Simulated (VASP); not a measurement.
A run of VASP 6.6.1 is set up as follows.

The input INCAR:

```
PREC     = Accurate       # precision mode
ENCUT    = 520            # plane-wave cutoff, eV
EDIFF    = 1E-6           # SCF threshold, eV
ISMEAR   = -1             # smearing method
SIGMA    = 0.05           # smearing width, eV
LREAL    = Auto         
LASPH    = T              # aspherical terms in the spheres
NELM     = 150            # most SCF steps
ALGO     = Normal         # electronic algorithm
ISIF     = 2              # what is computed and relaxed
LWAVE    = F              # write WAVECAR
LCHARG   = F              # write CHGCAR
ISPIN    = 2              # spin polarisation
MAGMOM   = 0 0 0 0 0 0 0 0 0 0 0 0 0 0 0 0 0 0 0 0.2 0 0 0 0 0 0 0 0 0 0 0 0 0.19 0 0 0 0 0 0 0 0 0 0 0 0 0 0 0 1.17 # initial moments
LORBIT   = 11             # projections on sites
NBANDS   = 165            # bands
```

KPOINTS

```
Automatic mesh
0
Gamma
  1 1 1
```

POSCAR

```
Si16O33
1.0
  -11.1032000000      0.0000000000      0.0000000000
    0.0000000000     -7.8989000000      0.0000000000
   -3.7716200000      0.0000000000      9.2120020000
Si O
16 33
Direct
    0.3584418882      0.3695831065      0.4089881874
    0.6533057186      0.4177163909      0.3305253299
    0.6382558678      0.6313157528      0.0840533903
    0.3361036018      0.6048437124      0.1706360897
    0.3521425605      0.3628100115      0.9123641093
    0.6430585837      0.3952195875      0.8329025547
    0.6171621032      0.6464444416      0.5969386459
    0.3402515911      0.6055906519      0.6714935581
    0.8485264529      0.9005937536      0.4259551832
    0.1277543130      0.8526883490      0.3446047884
    0.1532551277      0.0744660649      0.0858988090
    0.8587986098      0.1310182430      0.1733173744
    0.8362103085      0.9288381927      0.9416085667
    0.1223823707      0.8618921622      0.8519320773
    0.1521753798      0.0897846536      0.5879612271
    0.8655875659      0.1286888048      0.6651540024
    0.0206795363      0.1746445708      0.1109313698
   -0.0198163391      0.7913380344      0.3614957965
    0.6642181270      0.5842712276      0.2302865327
    0.3072702784      0.5008418894      0.0453430210
    0.3366182580      0.4198432693      0.2665327255
    0.6518001896      0.4865107800      0.4836733644
    0.2219613840      0.6912481485      0.3091293293
    0.2634638467      0.2010279912     -0.0121146305
    0.0171754788      0.1953942954      0.6364631705
   -0.0318324117      0.8245705098      0.9170970653
    0.6257050178      0.5522794313      0.7421405249
    0.3331758453      0.5240096722      0.5250215968
    0.3371280875      0.4453278305      0.7747067358
    0.6837748927      0.4833711023      0.9572837696
    0.2126237302      0.7169605894      0.7573923670
    0.2740514871      0.2024585702      0.4885040190
    0.4855534355      0.6745116409      0.1518453861
    0.5239159724      0.3039030751      0.3584020064
    0.1652159663      0.0163693679      0.2429656442
    0.8319586829      0.1052678221      0.0269105456
    0.8125514388      0.9648558660      0.2814914717
    0.1115386016      0.9246603958      0.5075443970
    0.7757398591      0.2924711036      0.2693551304
    0.7217055307      0.8001367279      0.0207229655
    0.4744548330      0.7115167935      0.6274314747
    0.4987290204      0.2902302852      0.8808183064
    0.1632690989      0.0212308043      0.7333693588
    0.8814853145      0.0581853169      0.5106273316
    0.8368696975      0.9898593475      0.7867888001
    0.1573825318      0.9062780894      0.9982846291
    0.7667132155      0.2840901898      0.7372773041
    0.7159432822      0.7949967717      0.5360398315
    0.3658758900      0.7891098761      1.0447783229
```

Potentials or basis: VASP PAW LDA potentials, release 64 (Si, O).

The run is started by

```console
$ cat potpaw_LDA.64/Si/POTCAR potpaw_LDA.64/O/POTCAR > POTCAR
$ mpirun -np 1 vasp_gam > vasp.out
```

(1) What does it give for the pressure?

(2) Predict the site moments.

(3) Predict the net moment.

Answers

(1) -3.3 GPa.

(2) Si +0.00, -0.00, -0.01 (each value once); O +0.00, +0.03, +0.17, +0.02, +0.01, +0.20, -0.00, +1.12 (each value once) μB.

(3) 1.95 μB per cell.

Caveat: the k points lie up to 0.80 Å⁻¹ apart.

Run time: the LDA single point behind this (49 atoms in its input) took 6.6 min on one MPI rank of AMD EPYC 7R13 (Zen 3). The host was shared with other jobs.
